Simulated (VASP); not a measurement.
Here is a VASP 6.6.1 calculation.

Contents of INCAR:

```
SYSTEM = Cd
PREC = Accurate ; ENCUT = 500
EDIFF = 1E-6 ; ISMEAR = 0
SIGMA = 0.15 ; LREAL = .False.
LASPH = .True. ; NELM = 120
ALGO = Normal ; ISIF = 2
LWAVE = .False. ; LCHARG = .False.
GGA = PS ; NBANDS = 19
GGA_COMPAT = .False.
```

The input KPOINTS:

```
Automatic mesh
0
Gamma
  24 24 10
  0 0 0
```

File POSCAR:

```
Cd
1.0
    2.9788725081      0.0000000000      0.0000000000
   -1.4894362540      2.5797792666      0.0000000000
    0.0000000000      0.0000000000      5.6176500000
Cd
2
Direct
    0.3333333333      0.6666666667      0.2500000000
    0.6666666667      0.3333333333      0.7500000000
```

Potentials or basis: VASP PAW PBE potentials, release 64 (Cd).

Run with:

```bash
$ cat potpaw_PBE.64/Cd/POTCAR > POTCAR
$ mpirun -np 1 vasp_std > vasp.out
```

(1) What does it give for the band gap on the k mesh?

(2) What does it give for the pressure?

Answers

(1) zero (bands 12 and 13 overlap by 4.44 eV).

(2) -1.2 GPa.

Caveat: the PAW data sets were made with another functional, which shifts forces and pressure a little.

Run time: the PBEsol single point behind this (2 atoms in its input) took 4.2 min on one MPI rank of Intel Xeon 8481C. The host was shared with other jobs.
